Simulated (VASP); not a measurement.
Input of a VASP 6.6.1 run:

Contents of INCAR:

```
SYSTEM = PtSe2
  PREC = Accurate
  ENCUT = 520
  EDIFF = 1E-7
  ISMEAR = 0
  SIGMA = 0.1
  LREAL = .False.
  LASPH = .True.
  NELM = 60
  ALGO = Normal
  ISIF = 2
  LWAVE = .False.
  LCHARG = .False.
  GGA = PS
  ISYM = 0
  NBANDS = 18
```

The input KPOINTS:

```
regular mesh
0
Gamma
  9 7 11
  0 0 0
```

The input POSCAR:

```
PtSe2
1.0
    3.7607248976      0.0000000000      0.0000000000
    0.0000000000      4.8633103208      0.0000000000
    1.8803624488      0.0000000000      3.2568832980
Pt Se
1 2
Direct
    0.0000000000      0.0000000000      0.0000000000
    0.3333333333      0.7393245383      0.3333333333
    0.6666666667      0.2606754617      0.6666666667
```

Potentials or basis: VASP PAW PBE potentials, release 64 (Pt, Se).

Command:

```console
$ cat potpaw_PBE.64/Pt/POTCAR potpaw_PBE.64/Se/POTCAR > POTCAR
$ mpirun -np 1 vasp_std > vasp.out
```

Task: What does it give for the pressure?

Result: 0.1 GPa.

Task: Estimate the largest force.

Result: 0.012 eV/Å.

Stress tensor (GPa, compression positive):
```
 0.12 -0.01 -0.01
-0.01  0.02  0.06
-0.01  0.06  0.04
```

Caveat: the PAW data sets were made with another functional, which shifts forces and pressure a little.

Cost: the PBEsol single point behind this (3 atoms in its input) needed 2.3 min (wall time) on one MPI rank of Intel Xeon 6975P-C (Granite Rapids). The host was shared with other jobs, which can slow a run.
